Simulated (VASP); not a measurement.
# Al3Co2Ru (P-3m1) in VASP: further runs, part 2 of 2

VASP 6.6.1.

## Step 5: Single point, PBE (11.93 Å³/atom)

This run uses another cell than the first one, of 11.93 Å³/atom.

The input, INCAR:

```
SYSTEM = Al3Co2Ru
ALGO = Fast
EDIFF = 1E-6
ENCUT = 520
GGA = PE
ISIF = 2
ISMEAR = 0
LASPH = .True.
LCHARG = .False.
LREAL = .False.
LWAVE = .False.
NBANDS = 30
NELM = 60
PREC = Accurate
SIGMA = 0.1
```

The input, KPOINTS:

```
k-points
0
Gamma
  12 12 8
  0 0 0
```

The input, POSCAR:

```
Al3Co2Ru
1.0
    4.0679930094      0.0000000000      0.0000000000
   -2.0339965047      3.5229852886      0.0000000000
    0.0000000000      0.0000000000      4.9962322466
Al Co Ru
3 2 1
Direct
    0.3333333333      0.6666666667      0.3249580547
    0.6666666667      0.3333333333      0.6750419453
    0.0000000000      0.0000000000      0.0000000000
    0.3333333333      0.6666666667      0.8367367036
    0.6666666667      0.3333333333      0.1632632964
    0.0000000000      0.0000000000      0.5000000000
```

Potentials or basis: VASP PAW PBE potentials, release 64 (Al, Co, Ru_pv).

The run is started by

```
$ cat potpaw_PBE.64/Al/POTCAR potpaw_PBE.64/Co/POTCAR potpaw_PBE.64/Ru_pv/POTCAR > POTCAR
$ mpirun -np 1 vasp_std > vasp.out
```

OUTCAR:

```text
SYSTEM = Al3Co2Ru
   EDIFF = 1E-6
   ENCUT = 520
   GGA = PE
   ISIF = 2
   ISMEAR = 0
   LASPH = .True.
   LREAL = .False.
   NELM = 60
   PREC = Accurate

 ion  position               nearest neighbor table
   1  0.333  0.667  0.325-   4 2.44   5 2.48   5 2.48   5 2.48   6 2.51   6 2.51   6 2.51   4 2.56
                             3 2.86   3 2.86   3 2.86   2 2.93   2 2.93   2 2.93
   2  0.667  0.333  0.675-   5 2.44   4 2.48   4 2.48   4 2.48   6 2.51   6 2.51   6 2.51   5 2.56
                             3 2.86   3 2.86   3 2.86   1 2.93   1 2.93   1 2.93
   3  0.000  0.000  0.000-   4 2.49   5 2.49   5 2.49   4 2.49   5 2.49   4 2.49   6 2.50   6 2.50
                             1 2.86   2 2.86   1 2.86   2 2.86   2 2.86   1 2.86
   4  0.333  0.667  0.837-   1 2.44   2 2.48   2 2.48   2 2.48   3 2.49   3 2.49   3 2.49   1 2.56
                             5 2.86   5 2.86   5 2.86   6 2.89   6 2.89   6 2.89
   5  0.667  0.333  0.163-   2 2.44   1 2.48   1 2.48   1 2.48   3 2.49   3 2.49   3 2.49   2 2.56
                             4 2.86   4 2.86   4 2.86   6 2.89   6 2.89   6 2.89
   6  0.000  0.000  0.500-   3 2.50   3 2.50   1 2.51   2 2.51   2 2.51   1 2.51   2 2.51   1 2.51
                             5 2.89   4 2.89   5 2.89   4 2.89   4 2.89   5 2.89

  LATTYP: Found a hexagonal cell.
 ALAT       =     4.0679930094
 C/A-ratio  =     1.2281811289

[... 198 lines left out ...]
      1     -31.2677      2.00000
      2     -31.2499      2.00000
      3     -31.2499      2.00000
      4       0.2089      2.00000
      5       4.8291      2.00000
      6       5.5420      2.00000
[... 781 lines left out ...]
     29      17.6117      0.00000
     30      17.8221      0.00000

 [... further k-points ...]

------------------------ aborting loop because EDIFF is reached ----------------------------------------

  FORCE on cell =-STRESS in cart. coord.  units (eV):
  Direction    XX          YY          ZZ          XY          YZ          ZX
  --------------------------------------------------------------------------------------
  -------------------------------------------------------------------------------------
  Total        2.6974175      2.6974175      2.6970562      0.0000000      0.0000000      0.0000000
  in kB       60.3566473     60.3566473     60.3485627      0.0000000      0.0000000      0.0000000
  external PRESSURE =      60.3539524 kB  Pullay stress =       0.0000000 kB

 VOLUME and BASIS-vectors are now :
 -----------------------------------------------------------------------------
  energy-cutoff  :      520.00
  volume of cell :       71.60
      direct lattice vectors                 reciprocal lattice vectors
     4.067993009  0.000000000  0.000000000     0.245821465  0.141925089  0.000000000
    -2.033996505  3.522985289  0.000000000     0.000000000  0.283850178  0.000000000
     0.000000000  0.000000000  4.996232247     0.000000000  0.000000000  0.200150824

 POSITION                                       TOTAL-FORCE (eV/Angst)
 -----------------------------------------------------------------------------------
     -0.00000      2.34866      1.62357         0.000000      0.000000     -0.001458
      2.03400      1.17433      3.37267         0.000000      0.000000      0.001458
      0.00000      0.00000      0.00000        -0.000000      0.000000      0.000000
     -0.00000      2.34866      4.18053         0.000000      0.000000     -0.007319
      2.03400      1.17433      0.81570        -0.000000      0.000000      0.007319
      0.00000      0.00000      2.49812        -0.000000      0.000000      0.000000
 -----------------------------------------------------------------------------------
    total drift:                               -0.000000      0.000000     -0.000000

  FREE ENERGIE OF THE ION-ELECTRON SYSTEM (eV)
  ---------------------------------------------------
  free  energy   TOTEN  =       -38.2940723519 eV

  energy  without entropy=      -38.2858643742  energy(sigma->0) =      -38.28996836
```

OSZICAR:

```text
N       E                     dE             d eps       ncg     rms          rms(c)
DAV:   1     0.305345503794E+03    0.30535E+03   -0.19029E+04  8276   0.144E+03
DAV:   2    -0.233023205356E+02   -0.32865E+03   -0.31338E+03  7908   0.359E+02
DAV:   3    -0.420896160287E+02   -0.18787E+02   -0.17914E+02  9252   0.966E+01
[... 11 lines left out ...]
RMM:  15    -0.382940729301E+02   -0.91263E-05   -0.10764E-04 10753   0.509E-02    0.340E-02
RMM:  16    -0.382940745912E+02   -0.16611E-05   -0.15421E-05  9616   0.237E-02    0.306E-02
RMM:  17    -0.382940770105E+02   -0.24193E-05   -0.43842E-06  7522   0.121E-02    0.241E-02
RMM:  18    -0.382940724698E+02    0.45407E-05   -0.80176E-06  8149   0.223E-02    0.411E-03
RMM:  19    -0.382940723519E+02    0.11789E-06   -0.10281E-06  5206   0.545E-03
   1 F= -.38294072E+02 E0= -.38289968E+02  d E =-.820798E-02
```

Run time: 8.8 min. Hardware: 1 thread of AMD EPYC 7R43 (Zen 3), shared host; peak memory 0.35 GiB.

Results:

```yaml
Free_energy: -38.2941 eV
Pressure: 6.0 GPa
Largest_force: 0.007 eV/Å
Band_gap_on_the_k_mesh: zero (an odd number of electrons rules out a gap without spin polarisation)
```

Forces in eV/Å, atoms in the order of the input:
```
Al   0.000  0.000 -0.001
Al   0.000  0.000  0.001
Al   0.000  0.000  0.000
Co   0.000  0.000 -0.007
Co   0.000  0.000  0.007
Ru   0.000  0.000  0.000
```

Caveat: the cell stands under pressure; the run has no spin polarisation.

## Step 6: Single point, PBE

This run uses another cell than the first one, of 12.30 Å³/atom.

The input, INCAR:

```
SYSTEM = Al3Co2Ru
PREC     = Accurate       ! precision mode
ENCUT    = 520            ! plane-wave cutoff, eV
EDIFF    = 1E-6           ! SCF threshold, eV
ISMEAR   = 0              ! smearing method
SIGMA    = 0.1            ! smearing width, eV
LREAL    = .False.        ! projectors in reciprocal space
LASPH    = .True.         ! aspherical terms in the spheres
NELM     = 80             ! most SCF steps
ALGO     = Fast           ! electronic algorithm
ISIF     = 2              ! what is computed and relaxed
LWAVE    = .False.        ! write WAVECAR
LCHARG   = .False.        ! write CHGCAR
GGA      = PE             ! functional
NBANDS   = 30             ! bands
```

The input, KPOINTS:

```
regular mesh
0
Gamma
  12 12 8
  0 0 0
```

The input, POSCAR:

```
Al3Co2Ru
1.0
    4.1099416203      0.0000000000      0.0000000000
   -2.0549708101      3.5593138513      0.0000000000
    0.0000000000      0.0000000000      5.0461478813
Al Co Ru
3 2 1
Direct
    0.3333333333      0.6666666667      0.3253947196
    0.6666666667      0.3333333333      0.6746052804
    0.0000000000      0.0000000000      0.0000000000
    0.3333333333      0.6666666667      0.8367133063
    0.6666666667      0.3333333333      0.1632866937
    0.0000000000      0.0000000000      0.5000000000
```

Potentials or basis: VASP PAW PBE potentials, release 64 (Al, Co, Ru_pv).

The run is started by

```
$ cat potpaw_PBE.64/Al/POTCAR potpaw_PBE.64/Co/POTCAR potpaw_PBE.64/Ru_pv/POTCAR > POTCAR
$ mpirun -np 1 vasp_std > vasp.out
```

It took 7.9 min on 1 thread of AMD EPYC 7R43 (Zen 3), shared host; peak memory 0.36 GiB.

Results (log left out):

```yaml
Free_energy: -38.3345 eV
Pressure: 0.4 GPa
Largest_force: 0.007 eV/Å
Band_gap_on_the_k_mesh: zero (an odd number of electrons rules out a gap without spin polarisation)
```

Forces in eV/Å, atoms in the order of the input:
```
Al   0.000  0.000 -0.001
Al   0.000  0.000  0.001
Al   0.000  0.000  0.000
Co   0.000  0.000 -0.007
Co   0.000  0.000  0.007
Ru   0.000  0.000  0.000
```

Levels at points of the mesh, in eV from the Fermi level:
```tsv
k point	band 18	band 19	band 20	band 21	band 22	band 23	band 24	band 25
(0.00, 0.00, 0.00)	-0.76	-0.35	-0.35	-0.31	3.26	3.26	3.95	3.95
(0.50, 0.00, 0.00)	-1.07	-1.05	-0.83	-0.81	0.42	1.46	2.28	3.83
(0.00, 0.00, 0.50)	-0.89	0.44	0.44	2.88	2.88	3.09	3.56	4.37
(0.50, 0.00, 0.50)	-0.96	-0.94	-0.85	-0.22	0.96	1.77	2.49	3.36
```

Caveat: the run has no spin polarisation.

## Step 7: Single point, PBE

This run uses another cell than the first one, of 12.30 Å³/atom.

The input, INCAR:

```
PREC = Accurate ; ENCUT = 520
EDIFF = 1E-7 ; ISMEAR = 0
SIGMA = 0.1 ; LREAL = F
LASPH = T ; NELM = 60
ALGO = Fast ; ISIF = 2
LWAVE = F ; LCHARG = F
GGA = PE ; NBANDS = 30
```

The input, KPOINTS:

```
regular mesh
0
Gamma
  12 12 8
```

POSCAR is that of step 6.

The run is started by

```
$ cat potpaw_PBE.64/Al/POTCAR potpaw_PBE.64/Co/POTCAR potpaw_PBE.64/Ru_pv/POTCAR > POTCAR
$ mpirun -np 1 vasp_std > vasp.out
```

Run time: 10 min. Hardware: 1 thread of AMD EPYC 7R43 (Zen 3), shared host; peak memory 0.36 GiB.

The run converged. Its results:

```yaml
Free_energy: -38.3345 eV
Pressure: 0.0 GPa
Largest_force: 0.007 eV/Å
Band_gap_on_the_k_mesh: zero (an odd number of electrons rules out a gap without spin polarisation)
```

Forces on the atoms (eV/Å):
```
Al   0.000  0.000  0.000
Al   0.000  0.000  0.000
Al   0.000  0.000  0.000
Co   0.000  0.000 -0.007
Co   0.000  0.000  0.007
Ru   0.000  0.000  0.000
```

Levels at points of the mesh, in eV from the Fermi level:
```tsv
k point	band 18	band 19	band 20	band 21	band 22	band 23	band 24	band 25
(0.00, 0.00, 0.00)	-0.76	-0.35	-0.35	-0.31	3.26	3.26	3.95	3.95
(0.50, 0.00, 0.00)	-1.07	-1.05	-0.83	-0.81	0.42	1.46	2.28	3.83
(0.00, 0.00, 0.50)	-0.89	0.44	0.44	2.88	2.88	3.09	3.56	4.37
(0.50, 0.00, 0.50)	-0.96	-0.94	-0.85	-0.22	0.96	1.77	2.49	3.36
```

Caveat: the run has no spin polarisation. Spin polarisation is off, so any magnetic state and its effect on volume and gap are missing.

## Step 8: The runs side by side

```tsv
cell	further INCAR settings	gap on the mesh (eV)	pressure (GPa)	largest force (eV/Å)
a = 3.937, b = 3.937, c = 4.840 Å, angles 90.0, 90.0, 120.0°, 6 atoms	ALGO = Fast; EDIFF = 1e-06; NBANDS = 30	none	31.6	0.01
a = 3.982, b = 3.982, c = 4.893 Å, angles 90.0, 90.0, 120.0°, 6 atoms	ALGO = Fast; EDIFF = 1e-07; NBANDS = 30	none	21.4	0.01
a = 4.025, b = 4.025, c = 4.945 Å, angles 90.0, 90.0, 120.0°, 6 atoms	ALGO = Fast; EDIFF = 1e-06; NBANDS = 30	none	13.1	0.01
a = 4.068, b = 4.068, c = 4.996 Å, angles 90.0, 90.0, 120.0°, 6 atoms	ALGO = Fast; EDIFF = 1e-06; NBANDS = 30	none	6.0	0.01
a = 4.110, b = 4.110, c = 5.046 Å, angles 90.0, 90.0, 120.0°, 6 atoms	ALGO = Fast; EDIFF = 1e-06; NBANDS = 30	none	0.4	0.01
a = 4.110, b = 4.110, c = 5.046 Å, angles 90.0, 90.0, 120.0°, 6 atoms	ALGO = Fast; EDIFF = 1e-07; NBANDS = 30	none	0.0	0.01
```

Alike in all rows: task single point; level PBE; potentials or basis VASP PAW PBE potentials, release 64 (Al, Co, Ru_pv); no spin polarisation; k mesh 12 × 12 × 8; cutoff (eV) 520; smearing gaussian 0.1 eV.

Caveats: the run has no spin polarisation; the cell stands under pressure (at least some runs).

Total energies depend on the potentials used, so only differences within one code and one set of settings carry meaning.
